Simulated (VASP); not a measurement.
Set up this calculation in VASP 6.6.1, as the native input.

```
Task                   : single point
Functional             : PBE
Potentials or basis    : VASP PAW PBE potentials, release 64 (As, Sb, In_d)
Cutoff                 : 520 eV
k mesh                 : 6 × 6 × 4
Occupations            : fermi-dirac, width 0.02 eV
Spin                   : no spin polarisation
Dipole correction      : no
Further INCAR settings : ALGO = Normal; EDIFF = 1e-06; NBANDS = 46
```

The structure of In4Sb3As lies in POSCAR:

```
In4Sb3As
1.0
    8.5554245675     -2.3048595892      0.0267783185
    8.5554245675      2.3048595892      0.0267783185
   -3.7338475967      0.0000000000      7.0360272061
As Sb In
1 3 4
Direct
   -0.0002510276     -0.0002510276      0.6656557211
    0.7475974692      0.7475974692      0.0790895180
    0.4999743758      0.4999743758      0.1689895288
    0.2534706490      0.2534706490      0.5868204776
    0.1796918956      0.1796918956      0.8437829659
    0.9379228987      0.9379228987      0.2833773852
    0.6878509253      0.6878509253      0.3557132165
    0.4437428139      0.4437428139      0.7665711869
```

One way to write it, as run:

INCAR

```
SYSTEM = In4Sb3As
PREC     = Accurate       ! precision mode
ENCUT    = 520            ! plane-wave cutoff, eV
EDIFF    = 1E-6           ! SCF threshold, eV
ISMEAR   = -1             ! smearing method
SIGMA    = 0.02           ! smearing width, eV
LREAL    = .FALSE.        ! projectors in reciprocal space
LASPH    = .TRUE.         ! aspherical terms in the spheres
NELM     = 100            ! most SCF steps
ALGO     = Normal         ! electronic algorithm
ISIF     = 2              ! what is computed and relaxed
LWAVE    = .FALSE.        ! write WAVECAR
LCHARG   = .TRUE.         ! write CHGCAR
GGA      = PE             ! functional
LVHAR    = .TRUE.       
NBANDS   = 46             ! bands
KPAR     = 2
```

KPOINTS

```
regular mesh
0
G
  6 6 4
  0 0 0
```

Potentials or basis: VASP PAW PBE potentials, release 64 (As, Sb, In_d).

The run is started by

```sh
$ cat potpaw_PBE.64/As/POTCAR potpaw_PBE.64/Sb/POTCAR potpaw_PBE.64/In_d/POTCAR > POTCAR
$ mpirun -np 2 vasp_std > vasp.out
```

Results of the run:

| Property | Result |
| --- | --- |
| Pressure | 0.0 GPa |
| Largest force | 0.008 eV/Å |
| Band gap on the k mesh | 0.01 eV |

Caveat: semilocal functionals underestimate gaps, and a narrow one can read as zero; spin-orbit coupling is left out, which moves the levels of the heavy elements.

Run time: 11 min on 2 MPI ranks on Intel(R) Xeon(R) Platinum 8488C (Sapphire Rapids), with other jobs on the host, peak memory 0.89 GiB a rank.
